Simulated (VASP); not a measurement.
# Ba (Fd-3m) in VASP: a series of runs

Ba is run at these levels: LDA; tasks: single point.

All numbers are computed with VASP 6.6.1; they aren't measurements. Logs are shortened: lines on timing, memory, paths and dates and some standing lists are left out, and cuts for length are marked.

**1. The cell of the first run**

The structure is cubic, space group Fd-3m (No. 227). The conventional cell has a = 6.561 Å, b = 6.561 Å, c = 6.561 Å, α = 90.00°, β = 90.00°, γ = 90.00°. Ba (site symmetry -43m) has 4 Ba at 2.84 Å within 3.7 Å.

This isn't the form of Ba at room conditions, which is bcc.

**2. Single point, LDA**

Input file INCAR:

```
SYSTEM = Ba
ALGO = Normal
EDIFF = 1E-7
ENCUT = 520
GGA = CA
ISIF = 2
ISMEAR = -1
LASPH = .TRUE.
LCHARG = .TRUE.
LELF = .TRUE.
LREAL = .FALSE.
LVHAR = .TRUE.
LWAVE = .FALSE.
NBANDS = 17
NELM = 60
PREC = Accurate
SIGMA = 0.05
```

Input file KPOINTS:

```
k-points
0
G
  10 10 10
  0 0 0
```

Input file POSCAR:

```
Ba
1.0
    0.0000000000      3.2802885915      3.2802885915
    3.2802885915      0.0000000000      3.2802885915
    3.2802885915      3.2802885915      0.0000000000
Ba
2
Direct
   -0.1250000000     -0.1250000000     -0.1250000000
    0.1250000000      0.1250000000      0.1250000000
```

Potentials or basis: VASP PAW LDA potentials, release 64 (Ba_sv).

Run with:

```console
> cat potpaw_LDA.64/Ba_sv/POTCAR > POTCAR
> mpirun -np 1 vasp_std > vasp.out
```

OUTCAR:

```text
SYSTEM = Ba
   EDIFF = 1E-7
   ENCUT = 520
   GGA = CA
   ISIF = 2
   ISMEAR = -1
   LASPH = .TRUE.
   LREAL = .FALSE.
   NELM = 60
   PREC = Accurate

 ion  position               nearest neighbor table
   1  0.875  0.875  0.875-   2 2.84   2 2.84   2 2.84   2 2.84
   2  0.125  0.125  0.125-   1 2.84   1 2.84   1 2.84   1 2.84

  LATTYP: Found a face centered cubic cell.
 ALAT       =     6.5605771830

  Lattice vectors:

 A1 = (   0.0000000000,   3.2802885915,   3.2802885915)
 A2 = (   3.2802885915,   0.0000000000,   3.2802885915)
 A3 = (   3.2802885915,   3.2802885915,   0.0000000000)

Analysis of symmetry for initial positions (statically):
=====================================================================
 Subroutine PRICEL returns:
 Original cell was already a primitive cell.

 Routine SETGRP: Setting up the symmetry group for a
 face centered cubic supercell.

 Subroutine GETGRP returns: Found 48 space group operations
 (whereof 12 operations were pure point group operations)
 out of a pool of 48 trial point group operations.

The static configuration has the point symmetry D_3d.
 The point group associated with its full space group is O_h .

Analysis of symmetry for dynamics (positions and initial velocities):
=====================================================================
 Subroutine PRICEL returns:
 Original cell was already a primitive cell.

 Routine SETGRP: Setting up the symmetry group for a
 face centered cubic supercell.

 Subroutine GETGRP returns: Found 48 space group operations
 (whereof 12 operations were pure point group operations)
 out of a pool of 48 trial point group operations.

The dynamic configuration has the point symmetry D_3d.
 The point group associated with its full space group is O_h .

 Subroutine INISYM returns: Found 48 space group operations
 (whereof 12 operations are pure point group operations),
 and found     1 'primitive' translations

----------------------------------------------------------------------------------------

                                     Primitive cell

  volume of cell :      70.5937

  direct lattice vectors                    reciprocal lattice vectors
     0.000000000  3.280288592  3.280288592    -0.152425613  0.152425613  0.152425613
     3.280288592  0.000000000  3.280288592     0.152425613 -0.152425613  0.152425613
     3.280288592  3.280288592  0.000000000     0.152425613  0.152425613 -0.152425613

  length of vectors
     4.639028615  4.639028615  4.639028615     0.264008906  0.264008906  0.264008906

  position of ions in fractional coordinates (direct lattice)
     0.875000000  0.875000000  0.875000000
     0.125000000  0.125000000  0.125000000

  ion indices of the primitive-cell ions
   primitive index   ion index
                 1           1
                 2           2

----------------------------------------------------------------------------------------

 KPOINTS: k-points

Automatic generation of k-mesh.
 Grid dimensions read from file:
 generate k-points for:   10   10   10

 Generating k-lattice:

  Cartesian coordinates                     Fractional coordinates (reciprocal lattice)
    -0.015242561  0.015242561  0.015242561     0.100000000  0.000000000  0.000000000
     0.015242561 -0.015242561  0.015242561     0.000000000  0.100000000  0.000000000
     0.015242561  0.015242561 -0.015242561     0.000000000  0.000000000  0.100000000

  Length of vectors
     0.026400891  0.026400891  0.026400891

  Shift w.r.t. Gamma in fractional coordinates (k-lattice)
     0.000000000  0.000000000  0.000000000

 Subroutine IBZKPT returns following result:
 ===========================================

 Found     47 irreducible k-points:

 Following reciprocal coordinates:
            Coordinates               Weight
  0.000000  0.000000  0.000000      1.000000
  0.100000  0.000000  0.000000      8.000000
  0.200000  0.000000  0.000000      8.000000
  0.300000  0.000000  0.000000      8.000000
  0.400000  0.000000  0.000000      8.000000
  0.500000  0.000000  0.000000      4.000000
[... 16 lines left out ...]
  0.300000  0.300000  0.000000      6.000000
  0.400000  0.300000  0.000000     24.000000
 [... further k-points ...]
   k-points           NKPTS =     47   k-points in BZ     NKDIM =     47   number of bands    NBANDS=     17
   number of dos      NEDOS =    301   number of ions     NIONS =      2
   total plane-waves  NPLWV =  46656
   dimension x,y,z NGX =    36 NGY =   36 NGZ =   36
   dimension x,y,z NGXF=    72 NGYF=   72 NGZF=   72
   ions per type =               2
   NGX,Y,Z   is equivalent  to a cutoff of  12.90, 12.90, 12.90 a.u.
   NGXF,Y,Z  is equivalent  to a cutoff of  25.80, 25.80, 25.80 a.u.
 SYSTEM =  Ba
   PREC   = accura    normal or accurate (medium, high low for compatibility)
   ISTART =      0    job   : 0-new  1-cont  2-samecut
   ICHARG =      2    charge: 1-file 2-atom 10-const
   ISPIN  =      1    spin polarized calculation?
   LNONCOLLINEAR =      F non collinear calculations
   LSORBIT =      F    spin-orbit coupling
   LASPH  =      T    aspherical Exc in radial PAW
   ENCUT  =  520.0 eV  38.22 Ry    6.18 a.u.   8.63  8.63  8.63*2*pi/ulx,y,z
   NELM   =     60;   NELMIN=  2; NELMDL= -5     # of ELM steps
   EDIFF  = 0.1E-06   stopping-criterion for ELM
   LREAL  =      F    real-space projection
   EDIFFG = 0.1E-05   stopping-criterion for IOM
   NSW    =      0    number of steps for IOM
   IBRION =     -1    ionic relax: 0-MD 1-quasi-New 2-CG
   NFREE  =      0    steps in history (QN), initial steepest desc. (CG)
   ISIF   =      2    stress and relaxation
   ISYM   =      2    0-nonsym 1-usesym 2-fastsym
   POTIM  = 0.5000    time-step for ionic-motion
   TEBEG  =    0.0;   TEEND  =   0.0 temperature during run
   PSTRESS=    0.0 pullay stress
   NELECT =      20.0000    total number of electrons
   NUPDOWN=      -1.0000    fix difference up-down
   EMIN   =  10.00;   EMAX   =-10.00  energy-range for DOS
   EFERMI =   0.00;   METHOD = LEGACY
   ISMEAR =    -1;   SIGMA  =   0.05  broadening in eV -4-tet -1-fermi 0-gaus
   EFERMI_NEDOS =   21; number of points for ismear=-14 and -15
   IALGO  =     38    algorithm
   IMIX   =      4    mixing-type and parameters
     AMIX     =   0.40;   BMIX     =  1.00
     AMIX_MAG =   1.60;   BMIX_MAG =  1.00
  volume/ion in A,a.u.               =      35.30       238.20
  Fermi-wavevector in a.u.,A,eV,Ry     =   1.075217  2.031865 15.729580  1.156092
  Thomas-Fermi vector in A             =   2.211067
   LORBIT       =      0    0 simple, 1 ext, 2 COOP (PROOUT), +10 PAW based schemes
   GGA     = CA    functional components
   LHFCALC =     F    Hartree Fock is set to
   AEXX    =    0.0000 exact exchange contribution
   IVDW    =     0    specifies the selected vdW correction
   LEPSILON=     F    determine dielectric tensor
   LRPA    =     F    only Hartree local field effects (RPA)
 non-spin polarized calculation
  energy-cutoff  :      520.00
  volume of cell :       70.59
 maximum number of plane-waves:      1917
   NGX = 17   NGY = 17   NGZ = 17

 number of electron      19.9999999 magnetization

 Free energy of the ion-electron system (eV)
  ---------------------------------------------------
  ext. energy  EPLUGINS =         0.00000000
  ---------------------------------------------------
  free energy    TOTEN  =        -1.68029494 eV

  energy without entropy =       -1.66529898  energy(sigma->0) =       -1.67279696

 E-fermi :   3.2285     XC(G=0):  -9.5454

 val. band max:        3.2211051519   @ k =   0.5000   0.1000   0.0000
 cond. band min:       3.2488748281   @ k =  -0.1000   0.1000   0.0000
 fundamental gap:      0.0277696762
 Fermi energy:         3.2285151786

 k-point     1 :       0.0000    0.0000    0.0000
  band No.  band energies     occupation
      1     -26.3436      2.00000
      2     -23.6782      2.00000
      3     -11.9118      2.00000
      4     -11.9118      2.00000
      5     -11.9118      2.00000
      6      -9.2292      2.00000
[... 9 lines left out ...]
     16       9.0105      0.00000
     17       9.0105      0.00000

 k-point     2 :       0.1000    0.0000    0.0000
  band No.  band energies     occupation
      1     -26.3039      2.00000
      2     -23.7409      2.00000
      3     -11.9560      2.00000
      4     -11.9560      2.00000
      5     -11.9111      2.00000
      6      -9.1796      2.00000
[... 9 lines left out ...]
     16       8.8020      0.00000
     17       8.8020      0.00000

 k-point     3 :       0.2000    0.0000    0.0000
  band No.  band energies     occupation
      1     -26.1908      2.00000
      2     -23.9133      2.00000
      3     -12.0628      2.00000
      4     -12.0628      2.00000
      5     -11.9195      2.00000
      6      -9.0288      2.00000
[... 9 lines left out ...]
     16       8.4536      0.00000
     17       8.4536      0.00000

 k-point     4 :       0.3000    0.0000    0.0000
  band No.  band energies     occupation
      1     -26.0251      2.00000
      2     -24.1506      2.00000
      3     -12.1811      2.00000
      4     -12.1811      2.00000
      5     -11.9469      2.00000
      6      -8.8040      2.00000
[... 9 lines left out ...]
     16       8.8694      0.00000
     17       8.8694      0.00000
[... 343 lines left out ...]
      1     -25.9581      2.00000
      2     -24.2416      2.00000
      3     -12.5186      2.00000
      4     -12.1817      2.00000
      5     -11.5832      2.00000
      6      -9.1563      2.00000
[... 9 lines left out ...]
     16       7.6609      0.00000
     17       7.7381      0.00000

 k-point    23 :       0.3000    0.3000    0.0000
  band No.  band energies     occupation
      1     -25.8819      2.00000
      2     -24.3422      2.00000
      3     -12.4758      2.00000
      4     -12.4758      2.00000
      5     -11.1805      2.00000
      6      -9.7469      2.00000
[... 9 lines left out ...]
     16       8.4853      0.00000
     17       8.4853      0.00000

 k-point    24 :       0.4000    0.3000    0.0000
  band No.  band energies     occupation
      1     -25.7123      2.00000
      2     -24.5555      2.00000
      3     -12.5989      2.00000
      4     -12.5546      2.00000
      5     -10.9972      2.00000
      6      -9.8327      2.00000
[... 9 lines left out ...]
     16       8.6115      0.00000
     17       8.8349      0.00000

 [... further k-points ...]
[... 5 lines left out ...]
  --------------------------------------------------------------------------------------
  -------------------------------------------------------------------------------------
  Total        8.1706996      8.1706996      8.1706996     -0.0000000     -0.0000000      0.0000000
  in kB      185.4401063    185.4401063    185.4401063     -0.0000000     -0.0000000      0.0000000
  external PRESSURE =     185.4401063 kB  Pullay stress =       0.0000000 kB

 VOLUME and BASIS-vectors are now :
 -----------------------------------------------------------------------------
  energy-cutoff  :      520.00
  volume of cell :       70.59
      direct lattice vectors                 reciprocal lattice vectors
     0.000000000  3.280288592  3.280288592    -0.152425613  0.152425613  0.152425613
     3.280288592  0.000000000  3.280288592     0.152425613 -0.152425613  0.152425613
     3.280288592  3.280288592  0.000000000     0.152425613  0.152425613 -0.152425613

 POSITION                                       TOTAL-FORCE (eV/Angst)
 -----------------------------------------------------------------------------------
      5.74051      5.74051      5.74051         0.000000     -0.000000     -0.000000
      0.82007      0.82007      0.82007        -0.000000      0.000000      0.000000
 -----------------------------------------------------------------------------------
    total drift:                               -0.000000      0.000000      0.000000

  FREE ENERGIE OF THE ION-ELECTRON SYSTEM (eV)
  ---------------------------------------------------
  free  energy   TOTEN  =        -1.6802949404 eV

  energy  without entropy=       -1.6652989836  energy(sigma->0) =       -1.67279696
```

It took 23 s on 1 thread of Intel Xeon 8481C, shared host; peak memory 0.19 GiB.

Results:

```
Free energy            : -1.6803 eV
Pressure               : 18.5 GPa
Band gap on the k mesh : zero (bands 10 and 11 overlap by 0.61 eV)
```

Levels at points of the mesh, in eV from the Fermi level:
```
           k point  band 6  band 7  band 8  band 9  band 10  band 11  band 12  band 13  band 14  band 15
(0.00, 0.00, 0.00)  -12.46  -12.46  -12.46   -1.62     0.03     0.03     2.44     2.44     2.44     5.78
(0.50, 0.00, 0.00)  -11.83  -11.83  -11.73   -0.13     0.41     0.41     0.90     1.55     1.55     4.73
(0.50, 0.50, 0.00)  -13.63  -11.09  -11.09   -0.99    -0.99     1.56     1.56     3.22     3.22     4.97
```

Caveat: the cell stands under pressure; spin-orbit coupling is left out, which moves the levels of the heavy elements.

**3. Single point, LDA**

Input file INCAR:

```
SYSTEM = Ba
PREC = Accurate
ENCUT = 520
EDIFF = 1E-6
ISMEAR = -1
SIGMA = 0.05
LREAL = .FALSE.
LASPH = .TRUE.
NELM = 100
ALGO = Normal
ISIF = 2
LWAVE = .FALSE.
LCHARG = .FALSE.
NBANDS = 17
```

Input file KPOINTS:

```
regular mesh
0
G
  10 10 10
  0 0 0
```

POSCAR is that of step 2.

Potentials or basis: VASP PAW LDA potentials, release 64 (Ba_sv).

Run with:

```console
> cat potpaw_LDA.64/Ba_sv/POTCAR > POTCAR
> mpirun -np 1 vasp_std > vasp.out
```

It took 20 s on 1 thread of Intel Xeon 8481C, shared host; peak memory 0.19 GiB.

It converged, with:

| Property | Result |
| --- | --- |
| Free energy | -1.6803 eV |
| Pressure | 18.5 GPa |
| Band gap on the k mesh | zero (bands 10 and 11 overlap by 0.61 eV) |

Levels at points of the mesh, in eV from the Fermi level:
| k point | band 7 | band 8 | band 9 | band 10 | band 11 | band 12 | band 13 | band 14 |
| --- | --- | --- | --- | --- | --- | --- | --- | --- |
| (0.00, 0.00, 0.00) | -12.46 | -12.46 | -1.62 | 0.03 | 0.03 | 2.44 | 2.44 | 2.44 |
| (0.50, 0.00, 0.00) | -11.83 | -11.73 | -0.13 | 0.41 | 0.41 | 0.90 | 1.55 | 1.55 |
| (0.50, 0.50, 0.00) | -11.09 | -11.09 | -0.99 | -0.99 | 1.56 | 1.56 | 3.22 | 3.22 |

Caveat: the cell stands under pressure; spin-orbit coupling is left out, which moves the levels of the heavy elements.

The gap in the log of VASP goes by the Fermi energy; the results here count the filled bands.